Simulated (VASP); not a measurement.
# Ca (Fd-3m) in VASP: further runs

Runs on Ca. Level: RPBE. Tasks: single point.

Everything below comes from runs of VASP 6.6.1. Logs are shortened: lines on timing, memory, paths and dates and some standing lists are left out, and cuts for length are marked.

**1. The cell of the first run**

It takes space group Fd-3m (No. 227, cubic). The conventional cell has a = 8.662 Å, b = 8.662 Å, c = 8.662 Å, α = 90.00°, β = 90.00°, γ = 90.00°. Ca (site symmetry -43m) has 4 Ca at 3.75 Å within 4.9 Å.

This isn't the form of Ca at room conditions, which is fcc.

**2. Single point, RPBE (81.25 Å³/atom)**

The input, INCAR:

```
ALGO = Normal ; EDIFF = 1E-6
ENCUT = 500 ; GGA = RP
GGA_COMPAT = F ; ISIF = 2
ISMEAR = -1 ; LASPH = T
LCHARG = T ; LELF = T
LREAL = F ; LVHAR = T
LWAVE = F ; NBANDS = 17
NELM = 120 ; PREC = Accurate
SIGMA = 0.1
```

The input, KPOINTS:

```
k-points
0
Gamma
  7 7 7
```

The input, POSCAR:

```
Ca
1.0
    0.0000000000      4.3311079910      4.3311079910
    4.3311079910      0.0000000000      4.3311079910
    4.3311079910      4.3311079910      0.0000000000
Ca
2
Direct
    0.1250000000      0.1250000000      0.1250000000
    0.8750000000      0.8750000000      0.8750000000
```

Potentials or basis: VASP PAW PBE potentials, release 64 (Ca_sv).

The run is started by

```
$ cat potpaw_PBE.64/Ca_sv/POTCAR > POTCAR
$ mpirun -np 1 vasp_std > vasp.out
```

OUTCAR:

```text
EDIFF = 1E-6
   ENCUT = 500
   GGA = RP
   ISIF = 2
   ISMEAR = -1
   LASPH = T
   LREAL = F
   NELM = 120
   PREC = Accurate

 ion  position               nearest neighbor table
   1  0.125  0.125  0.125-
   2  0.875  0.875  0.875-

  LATTYP: Found a face centered cubic cell.
 ALAT       =     8.6622159820

  Lattice vectors:

 A1 = (   0.0000000000,   4.3311079910,   4.3311079910)
 A2 = (   4.3311079910,   0.0000000000,   4.3311079910)
 A3 = (   4.3311079910,   4.3311079910,   0.0000000000)

Analysis of symmetry for initial positions (statically):
=====================================================================
 Subroutine PRICEL returns:
 Original cell was already a primitive cell.

 Routine SETGRP: Setting up the symmetry group for a
 face centered cubic supercell.

 Subroutine GETGRP returns: Found 48 space group operations
 (whereof 12 operations were pure point group operations)
 out of a pool of 48 trial point group operations.

The static configuration has the point symmetry D_3d.
 The point group associated with its full space group is O_h .

Analysis of symmetry for dynamics (positions and initial velocities):
=====================================================================
 Subroutine PRICEL returns:
 Original cell was already a primitive cell.

 Routine SETGRP: Setting up the symmetry group for a
 face centered cubic supercell.

 Subroutine GETGRP returns: Found 48 space group operations
 (whereof 12 operations were pure point group operations)
 out of a pool of 48 trial point group operations.

The dynamic configuration has the point symmetry D_3d.
 The point group associated with its full space group is O_h .

 Subroutine INISYM returns: Found 48 space group operations
 (whereof 12 operations are pure point group operations),
 and found     1 'primitive' translations

----------------------------------------------------------------------------------------

                                     Primitive cell

  volume of cell :     162.4901

  direct lattice vectors                    reciprocal lattice vectors
     0.000000000  4.331107991  4.331107991    -0.115443901  0.115443901  0.115443901
     4.331107991  0.000000000  4.331107991     0.115443901 -0.115443901  0.115443901
     4.331107991  4.331107991  0.000000000     0.115443901  0.115443901 -0.115443901

  length of vectors
     6.125111661  6.125111661  6.125111661     0.199954701  0.199954701  0.199954701

  position of ions in fractional coordinates (direct lattice)
     0.125000000  0.125000000  0.125000000
     0.875000000  0.875000000  0.875000000

  ion indices of the primitive-cell ions
   primitive index   ion index
                 1           1
                 2           2

----------------------------------------------------------------------------------------

 KPOINTS: k-points

Automatic generation of k-mesh.
 Grid dimensions read from file:
 generate k-points for:    7    7    7

 Generating k-lattice:

  Cartesian coordinates                     Fractional coordinates (reciprocal lattice)
    -0.016491986  0.016491986  0.016491986     0.142857143  0.000000000  0.000000000
     0.016491986 -0.016491986  0.016491986     0.000000000  0.142857143  0.000000000
     0.016491986  0.016491986 -0.016491986     0.000000000  0.000000000  0.142857143

  Length of vectors
     0.028564957  0.028564957  0.028564957

  Shift w.r.t. Gamma in fractional coordinates (k-lattice)
     0.000000000  0.000000000  0.000000000

 Subroutine IBZKPT returns following result:
 ===========================================

 Found     20 irreducible k-points:

 Following reciprocal coordinates:
            Coordinates               Weight
  0.000000  0.000000  0.000000      1.000000
  0.142857  0.000000  0.000000      8.000000
  0.285714  0.000000  0.000000      8.000000
  0.428571  0.000000  0.000000      8.000000
  0.142857  0.142857  0.000000      6.000000
  0.285714  0.142857  0.000000     24.000000
[... 12 lines left out ...]
 -0.428571  0.428571  0.142857     24.000000
 -0.285714  0.428571  0.142857     24.000000
   k-points           NKPTS =     20   k-points in BZ     NKDIM =     20   number of bands    NBANDS=     17
   number of dos      NEDOS =    301   number of ions     NIONS =      2
   total plane-waves  NPLWV = 110592
   dimension x,y,z NGX =    48 NGY =   48 NGZ =   48
   dimension x,y,z NGXF=    96 NGYF=   96 NGZF=   96
   ions per type =               2
   NGX,Y,Z   is equivalent  to a cutoff of  13.03, 13.03, 13.03 a.u.
   NGXF,Y,Z  is equivalent  to a cutoff of  26.06, 26.06, 26.06 a.u.
 SYSTEM =  unknown system
   PREC   = accura    normal or accurate (medium, high low for compatibility)
   ISTART =      0    job   : 0-new  1-cont  2-samecut
   ICHARG =      2    charge: 1-file 2-atom 10-const
   ISPIN  =      1    spin polarized calculation?
   LNONCOLLINEAR =      F non collinear calculations
   LSORBIT =      F    spin-orbit coupling
   LASPH  =      T    aspherical Exc in radial PAW
   ENCUT  =  500.0 eV  36.75 Ry    6.06 a.u.  11.17 11.17 11.17*2*pi/ulx,y,z
   NELM   =    120;   NELMIN=  2; NELMDL= -5     # of ELM steps
   EDIFF  = 0.1E-05   stopping-criterion for ELM
   LREAL  =      F    real-space projection
   EDIFFG = 0.1E-04   stopping-criterion for IOM
   NSW    =      0    number of steps for IOM
   IBRION =     -1    ionic relax: 0-MD 1-quasi-New 2-CG
   NFREE  =      0    steps in history (QN), initial steepest desc. (CG)
   ISIF   =      2    stress and relaxation
   ISYM   =      2    0-nonsym 1-usesym 2-fastsym
   POTIM  = 0.5000    time-step for ionic-motion
   TEBEG  =    0.0;   TEEND  =   0.0 temperature during run
   PSTRESS=    0.0 pullay stress
   NELECT =      20.0000    total number of electrons
   NUPDOWN=      -1.0000    fix difference up-down
   EMIN   =  10.00;   EMAX   =-10.00  energy-range for DOS
   EFERMI =   0.00;   METHOD = LEGACY
   ISMEAR =    -1;   SIGMA  =   0.10  broadening in eV -4-tet -1-fermi 0-gaus
   EFERMI_NEDOS =   21; number of points for ismear=-14 and -15
   IALGO  =     38    algorithm
   IMIX   =      4    mixing-type and parameters
     AMIX     =   0.40;   BMIX     =  1.00
     AMIX_MAG =   1.60;   BMIX_MAG =  1.00
  volume/ion in A,a.u.               =      81.25       548.27
  Fermi-wavevector in a.u.,A,eV,Ry     =   0.814346  1.538891  9.022839  0.663160
  Thomas-Fermi vector in A             =   1.924237
   LORBIT       =      0    0 simple, 1 ext, 2 COOP (PROOUT), +10 PAW based schemes
   GGA     = RP    functional components
   LHFCALC =     F    Hartree Fock is set to
   AEXX    =    0.0000 exact exchange contribution
   IVDW    =     0    specifies the selected vdW correction
   LEPSILON=     F    determine dielectric tensor
   LRPA    =     F    only Hartree local field effects (RPA)
 non-spin polarized calculation
  energy-cutoff  :      500.00
  volume of cell :      162.49
 maximum number of plane-waves:      4146
 NGX is ok and might be reduce to    48

 number of electron      20.0000001 magnetization

 Free energy of the ion-electron system (eV)
  ---------------------------------------------------
  ext. energy  EPLUGINS =         0.00000000
  ---------------------------------------------------
  free energy    TOTEN  =        -1.53544269 eV

  energy without entropy =       -1.42784738  energy(sigma->0) =       -1.48164504

 E-fermi :  -0.0312     XC(G=0):  -5.6756

 val. band max:       -0.0425028881   @ k =  -0.4286   0.2857   0.0000
 cond. band min:       0.0021676621   @ k =  -0.4286   0.4286   0.0000
 fundamental gap:      0.0446705502
 Fermi energy:        -0.0311949817

 k-point     1 :       0.0000    0.0000    0.0000
  band No.  band energies     occupation
      1     -43.3613      2.00000
      2     -43.3467      2.00000
      3     -24.2805      2.00000
      4     -24.2805      2.00000
      5     -24.2805      2.00000
      6     -24.2257      2.00000
[... 9 lines left out ...]
     16       1.3748      0.00000
     17       1.3748      0.00000

 k-point     2 :       0.1429    0.0000    0.0000
  band No.  band energies     occupation
      1     -43.3607      2.00000
      2     -43.3472      2.00000
      3     -24.2815      2.00000
      4     -24.2815      2.00000
      5     -24.2798      2.00000
      6     -24.2265      2.00000
[... 9 lines left out ...]
     16       1.3869      0.00000
     17       1.3869      0.00000

 k-point     3 :       0.2857    0.0000    0.0000
  band No.  band energies     occupation
      1     -43.3594      2.00000
      2     -43.3486      2.00000
      3     -24.2835      2.00000
      4     -24.2835      2.00000
      5     -24.2783      2.00000
      6     -24.2283      2.00000
[... 9 lines left out ...]
     16       1.4788      0.00000
     17       1.4788      0.00000

 k-point     4 :       0.4286    0.0000    0.0000
  band No.  band energies     occupation
      1     -43.3579      2.00000
      2     -43.3501      2.00000
      3     -24.2851      2.00000
      4     -24.2851      2.00000
      5     -24.2771      2.00000
      6     -24.2298      2.00000
[... 9 lines left out ...]
     16       1.6492      0.00000
     17       1.6492      0.00000

 k-point     5 :       0.1429    0.1429    0.0000
  band No.  band energies     occupation
      1     -43.3606      2.00000
      2     -43.3474      2.00000
      3     -24.2826      2.00000
      4     -24.2826      2.00000
      5     -24.2778      2.00000
      6     -24.2285      2.00000
[... 9 lines left out ...]
     16       1.3760      0.00000
     17       1.3760      0.00000

 k-point     6 :       0.2857    0.1429    0.0000
  band No.  band energies     occupation
      1     -43.3594      2.00000
      2     -43.3486      2.00000
      3     -24.2848      2.00000
      4     -24.2847      2.00000
      5     -24.2751      2.00000
      6     -24.2314      2.00000
[... 9 lines left out ...]
     16       1.4192      0.00000
     17       1.4452      0.00000

 k-point     7 :       0.4286    0.1429    0.0000
  band No.  band energies     occupation
      1     -43.3578      2.00000
      2     -43.3501      2.00000
      3     -24.2871      2.00000
      4     -24.2862      2.00000
      5     -24.2726      2.00000
      6     -24.2341      2.00000
[... 9 lines left out ...]
     16       1.5649      0.00000
     17       1.6385      0.00000

 k-point     8 :      -0.4286    0.1429    0.0000
  band No.  band energies     occupation
      1     -43.3572      2.00000
      2     -43.3508      2.00000
      3     -24.2882      2.00000
      4     -24.2861      2.00000
      5     -24.2720      2.00000
      6     -24.2347      2.00000
[... 9 lines left out ...]
     16       1.6356      0.00000
     17       1.7442      0.00000
[... 123 lines left out ...]
      1     -43.3556      2.00000
      2     -43.3524      2.00000
      3     -24.2898      2.00000
      4     -24.2898      2.00000
      5     -24.2595      2.00000
      6     -24.2474      2.00000
[... 9 lines left out ...]
     16       1.4157      0.00000
     17       1.7811      0.00000

 k-point    16 :      -0.4286    0.4286    0.0000
  band No.  band energies     occupation
      1     -43.3543      2.00000
      2     -43.3536      2.00000
      3     -24.2907      2.00000
      4     -24.2898      2.00000
      5     -24.2557      2.00000
      6     -24.2512      2.00000
[... 9 lines left out ...]
     16       1.5213      0.00000
     17       1.7094      0.00000

 k-point    17 :       0.4286    0.2857    0.1429
  band No.  band energies     occupation
      1     -43.3581      2.00000
      2     -43.3499      2.00000
      3     -24.2880      2.00000
      4     -24.2860      2.00000
      5     -24.2707      2.00000
      6     -24.2360      2.00000
[... 9 lines left out ...]
     16       1.4285      0.00000
     17       1.6285      0.00000

 k-point    18 :      -0.4286    0.2857    0.1429
  band No.  band energies     occupation
      1     -43.3566      2.00000
      2     -43.3514      2.00000
      3     -24.2899      2.00000
      4     -24.2875      2.00000
      5     -24.2664      2.00000
      6     -24.2403      2.00000
[... 9 lines left out ...]
     16       1.5218      0.00000
     17       1.8362      0.00000

 k-point    19 :      -0.4286    0.4286    0.1429
  band No.  band energies     occupation
      1     -43.3554      2.00000
      2     -43.3525      2.00000
      3     -24.2903      2.00000
      4     -24.2895      2.00000
      5     -24.2596      2.00000
      6     -24.2472      2.00000
[... 9 lines left out ...]
     16       1.3853      0.00000
     17       1.8813      0.00000

 k-point    20 :      -0.2857    0.4286    0.1429
  band No.  band energies     occupation
      1     -43.3550      2.00000
      2     -43.3530      2.00000
      3     -24.2909      2.00000
      4     -24.2892      2.00000
      5     -24.2588      2.00000
      6     -24.2480      2.00000
[... 9 lines left out ...]
     16       1.4321      0.00000
     17       1.9419      0.00000

------------------------ aborting loop because EDIFF is reached ----------------------------------------

  FORCE on cell =-STRESS in cart. coord.  units (eV):
  Direction    XX          YY          ZZ          XY          YZ          ZX
  --------------------------------------------------------------------------------------
  -------------------------------------------------------------------------------------
  Total        0.2045320      0.2045320      0.2045320     -0.0000000     -0.0000000      0.0000000
  in kB        2.0167159      2.0167159      2.0167159     -0.0000000     -0.0000000      0.0000000
  external PRESSURE =       2.0167159 kB  Pullay stress =       0.0000000 kB

 VOLUME and BASIS-vectors are now :
 -----------------------------------------------------------------------------
  energy-cutoff  :      500.00
  volume of cell :      162.49
      direct lattice vectors                 reciprocal lattice vectors
     0.000000000  4.331107991  4.331107991    -0.115443901  0.115443901  0.115443901
     4.331107991  0.000000000  4.331107991     0.115443901 -0.115443901  0.115443901
     4.331107991  4.331107991  0.000000000     0.115443901  0.115443901 -0.115443901

 POSITION                                       TOTAL-FORCE (eV/Angst)
 -----------------------------------------------------------------------------------
      1.08278      1.08278      1.08278        -0.000000     -0.000000     -0.000000
      7.57944      7.57944      7.57944         0.000000      0.000000      0.000000
 -----------------------------------------------------------------------------------
    total drift:                                0.000000      0.000000      0.000000

  FREE ENERGIE OF THE ION-ELECTRON SYSTEM (eV)
  ---------------------------------------------------
  free  energy   TOTEN  =        -1.5354426897 eV

  energy  without entropy=       -1.4278473812  energy(sigma->0) =       -1.48164504
```

Wall time 80 s (1 thread of Intel Xeon (Emerald Rapids), shared host); peak memory 0.32 GiB.

What came out:

- Free energy: -1.5354 eV
- Pressure: 0.2 GPa
- Band gap on the k mesh: zero (bands 10 and 11 overlap by 0.76 eV)

Levels at points of the mesh, in eV from the Fermi level:
```csv
k point,band 7,band 8,band 9,band 10,band 11,band 12,band 13,band 14
"(0.00, 0.00, 0.00)",-24.19,-24.19,-2.95,0.63,0.63,0.63,0.89,0.89
```

Caveat: the PAW data sets were made with another functional, which shifts forces and pressure a little.

**3. Single point, RPBE (77.86 Å³/atom)**

This run uses another cell than the first one, of 77.86 Å³/atom.

The input, INCAR:

```
SYSTEM = Ca
PREC = Accurate ; ENCUT = 500
EDIFF = 1E-6 ; ISMEAR = -1
SIGMA = 0.1 ; LREAL = .FALSE.
LASPH = .TRUE. ; NELM = 120
ALGO = Normal ; ISIF = 2
LWAVE = .FALSE. ; LCHARG = .TRUE.
GGA = RP ; LELF = .TRUE.
LVHAR = .TRUE. ; NBANDS = 17
GGA_COMPAT = .FALSE.
```

The input, KPOINTS:

```
Automatic mesh
0
G
  7 7 7
  0 0 0
```

The input, POSCAR:

```
Ca
1.0
    0.0000000000      4.2700983433      4.2700983433
    4.2700983433      0.0000000000      4.2700983433
    4.2700983433      4.2700983433      0.0000000000
Ca
2
Direct
    0.1250000000      0.1250000000      0.1250000000
    0.8750000000      0.8750000000      0.8750000000
```

Potentials or basis: VASP PAW PBE potentials, release 64 (Ca_sv).

The run is started by

```
$ cat potpaw_PBE.64/Ca_sv/POTCAR > POTCAR
$ mpirun -np 1 vasp_std > vasp.out
```

It took 39 s on 1 thread of Intel Xeon 8481C, shared host; peak memory 0.31 GiB.

Results (log left out):

```yaml
Free_energy: -1.5222 eV
Pressure: 0.4 GPa
Band_gap_on_the_k_mesh: zero (bands 10 and 11 overlap by 0.80 eV)
```

Levels at points of the mesh, in eV from the Fermi level:
```
           k point  band 7  band 8  band 9  band 10  band 11  band 12  band 13  band 14
(0.00, 0.00, 0.00)  -24.14  -24.14   -3.00     0.65     0.65     0.65     0.89     0.89
```

Caveat: the PAW data sets were made with another functional, which shifts forces and pressure a little.

**4. Single point, RPBE (94.79 Å³/atom)**

This run uses another cell than the first one, of 94.79 Å³/atom.

The input, INCAR:

```
SYSTEM = Ca
PREC = Accurate ; ENCUT = 500
EDIFF = 1E-6 ; ISMEAR = -1
SIGMA = 0.1 ; LREAL = .False.
LASPH = .True. ; NELM = 120
ALGO = Normal ; ISIF = 2
LWAVE = .False. ; LCHARG = .False.
GGA = RP ; NBANDS = 17
GGA_COMPAT = .False.
```

The input, KPOINTS:

```
regular mesh
0
Gamma
  7 7 7
  0 0 0
```

The input, POSCAR:

```
Ca
1.0
    0.0000000000      4.5594725879      4.5594725879
    4.5594725879      0.0000000000      4.5594725879
    4.5594725879      4.5594725879      0.0000000000
Ca
2
Direct
    0.1250000000      0.1250000000      0.1250000000
    0.8750000000      0.8750000000      0.8750000000
```

The run is started by

```
$ cat potpaw_PBE.64/Ca_sv/POTCAR > POTCAR
$ mpirun -np 1 vasp_std > vasp.out
```

It took 64 s on 1 thread of Intel Xeon (Emerald Rapids), shared host; peak memory 0.32 GiB.

It converged, with:

```
Free energy            : -1.5229 eV
Pressure               : -0.3 GPa
Band gap on the k mesh : zero (bands 10 and 11 overlap by 0.61 eV)
```

Levels at points of the mesh, in eV from the Fermi level:
```tsv
k point	band 8	band 9	band 10	band 11	band 12	band 13
(0.00, 0.00, 0.00)	-24.39	-2.76	0.57	0.57	0.57	0.87
```

Caveat: the PAW data sets were made with another functional, which shifts forces and pressure a little.

**5. Overview**

| cell | gap on the mesh (eV) | pressure (GPa) |
| --- | --- | --- |
| a = 6.125 Å, angles 60.0°, 2 atoms | none | 0.2 |
| a = 6.039 Å, angles 60.0°, 2 atoms | none | 0.4 |
| a = 6.448 Å, angles 60.0°, 2 atoms | none | -0.3 |

Alike in all rows: task single point; level RPBE; potentials or basis VASP PAW PBE potentials, release 64 (Ca_sv); no spin polarisation; k mesh 7 × 7 × 7; cutoff (eV) 500; smearing fermi-dirac 0.1 eV.

Caveats: the PAW data sets were made with another functional, which shifts forces and pressure a little.

Total energies depend on the potentials used, so only differences within one code and one set of settings carry meaning.

The gap in the log of VASP goes by the Fermi energy; the results here count the filled bands.